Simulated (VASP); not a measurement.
Set up this calculation in VASP 6.6.1, as the native input.

```yaml
Task: single point
Functional: PBE
Potentials_or_basis: VASP PAW PBE potentials, release 64 (Al, N)
Cutoff: 520 eV
k_mesh: 2 × 2 × 2
Occupations: gaussian, width 0.05 eV
Spin: collinear spin, zero start
Starting_moments: "[0.0, 0.0, 0.0, 0.0, 0.0, 0.0, 0.0, 0.0, 0.0, 0.0, 0.0, 0.0, 0.0, 0.0, 0.0] μB"
Dipole_correction: no
Further_INCAR_settings: ALGO = Normal; EDIFF = 1e-06; NBANDS = 46
```

The structure of Al8N7 (a cell with a defect) lies in POSCAR:

```
Al8N7
1.0
   -3.0810000000     -5.3364490000      0.0000000000
    4.6215000000     -2.6682240000      0.0000000000
    0.0000000000      0.0000000000      5.0310000000
Al N
8 7
Direct
    0.5000799693      0.3331124928      0.0090439276
    0.5033225959      0.6899261967      0.5081749155
    0.2492294186      0.8328325952     -0.0001387398
    0.2512855249      0.1685640381      0.5052482608
   -0.0010929155      0.3291943584      0.0023102763
   -0.0048514715      0.6614671895      0.4844661101
    0.7598998142      0.8244564162      0.0115980918
    0.7348893422      0.1534404551      0.5083466508
    0.4993512580      0.3511622257      0.3873649374
    0.5043742077      0.6667220457      0.8905273306
    0.2450948489      0.8365747548      0.3767561121
    0.2509592250      0.1669525852      0.8832925860
   -0.0089111717      0.3187817115      0.3827392169
    0.0023452484      0.6606378255      0.8640107335
    0.7489243995      0.1588817645      0.8924343073
```

These files were run (other wordings do the same):

INCAR

```
  ALGO = Normal
  EDIFF = 1E-6
  ENCUT = 520
  GGA = PE
  GGA_COMPAT = F
  ISIF = 2
  ISMEAR = 0
  ISPIN = 2
  LASPH = T
  LCHARG = F
  LORBIT = 11
  LREAL = F
  LWAVE = F
  MAGMOM = 0 0 0 0 0 0 0 0 0 0 0 0 0 0 0
  NBANDS = 46
  NELM = 200
  PREC = Accurate
  SIGMA = 0.05
```

KPOINTS

```
k-points
0
Gamma
  2 2 2
```

Potentials or basis: VASP PAW PBE potentials, release 64 (Al, N).

Launch:

```bash
$ cat potpaw_PBE.64/Al/POTCAR potpaw_PBE.64/N/POTCAR > POTCAR
$ mpirun -np 1 vasp_std > vasp.out
```

It gave:

* Pressure: 4.1 GPa
* Largest force: 0.010 eV/Å
* Net moment: 0.00 μB per cell
* Valence electrons inside the program's atomic spheres: Al 0.81, 0.79, 0.80, 0.78 (each value once); N 3.84, 3.86, 3.85, 3.88 (each value once)

Caveat: the k points lie up to 0.62 Å⁻¹ apart; no moment was typed at the start, so none could form.

Wall time 3.1 min on 1 thread of Intel(R) Xeon(R) Processor (Emerald Rapids) (shared host), peak memory 0.35 GiB.
